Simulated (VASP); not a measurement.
## AlInSb2 (an interface model) (a.n4): single point with PBEsol

AlInSb2 (an interface model) (a.n4):

```
Al Sb In
1.0
     4.35394    0.00000    0.00000
     0.00000    6.15741    0.00000
     0.00000    0.00000   18.28708
Al Sb In
4 8 4
Cartesian
  0.0000 -0.0319 0.0128
  2.1770 3.0359 2.2009
  0.0000 -0.0428 4.3300
  2.1770 3.0468 6.5182
  2.1770 1.4721 0.0533
  0.0000 4.5599 2.1667
  2.1770 1.4812 4.3642
  0.0000 4.5508 6.4776
  2.1770 1.6600 8.7687
  0.0000 4.7419 11.2192
  2.1770 1.6632 13.5988
  0.0000 4.7387 16.0493
  0.0000 -0.0312 8.7947
  2.1770 3.0656 11.1825
  0.0000 -0.0131 13.6355
  2.1770 3.0475 16.0233
```

| Item | Value |
| --- | --- |
| Program | VASP 6.6.1 |
| Task | single point |
| Functional | PBEsol |
| Potentials or basis | VASP PAW PBE potentials, release 64 (Al, Sb, In_d) |
| Cutoff | 400 eV |
| k mesh | 6 × 4 × 2 |
| Occupations | gaussian, width 0.03 eV |
| Spin | no spin polarisation |

The pressure is 2.0 GPa. The largest force is 0.029 eV/Å and the band gap on the k mesh is 0.23 eV, indirect (least direct gap 0.30 eV).

Forces on the atoms (eV/Å):
```
Al   0.000  0.003  0.003
Al   0.000  0.000 -0.003
Al   0.000  0.000  0.003
Al   0.000  0.003 -0.003
Sb   0.000  0.012 -0.019
Sb   0.000  0.001 -0.004
Sb   0.000  0.001  0.004
Sb   0.000  0.012  0.019
Sb   0.000 -0.014  0.025
Sb   0.000 -0.002 -0.001
Sb   0.000 -0.002  0.001
Sb   0.000 -0.014 -0.025
In   0.000 -0.001  0.000
In   0.000  0.001  0.006
In   0.000  0.001 -0.006
In   0.000 -0.001  0.000
```

Stress tensor (GPa, compression positive):
```
3.31 0.00 0.00
0.00 2.31 0.00
0.00 0.00 0.30
```

Levels at points of the mesh, in eV from the valence-band top:
```csv
k point,band 48,band 49,band 50,band 51,band 52,band 53,band 54,band 55,band 56,band 57
"(0.00, 0.00, 0.00)",-0.72,-0.60,-0.43,-0.39,0.00,0.29,0.32,0.78,1.26,1.66
"(0.50, 0.00, 0.00)",-2.50,-2.46,-2.46,-1.69,-1.69,0.75,0.75,0.91,0.91,1.36
"(0.00, 0.50, 0.00)",-1.24,-1.23,-1.23,-1.05,-1.05,0.74,0.74,0.97,0.97,1.69
"(0.50, 0.50, 0.00)",-2.08,-1.63,-1.63,-1.32,-1.32,0.23,0.23,2.13,2.13,2.20
"(0.00, 0.00, 0.50)",-0.91,-0.85,-0.68,-0.42,0.00,0.74,0.94,1.09,1.25,1.33
"(0.50, 0.00, 0.50)",-2.56,-2.15,-2.15,-2.01,-2.01,0.89,0.89,1.02,1.02,1.27
"(0.00, 0.50, 0.50)",-1.35,-1.23,-1.23,-1.06,-1.06,1.00,1.00,1.11,1.11,1.48
"(0.50, 0.50, 0.50)",-2.32,-1.64,-1.64,-1.44,-1.44,0.91,0.91,1.26,1.26,2.77
```

Wall time 17 min on 1 thread of Intel Xeon 8259CL (shared host), peak memory 0.62 GiB.

Caveat: the PAW data sets were made with another functional, which shifts forces and pressure a little; spin-orbit coupling is left out, which moves the levels of the heavy elements.
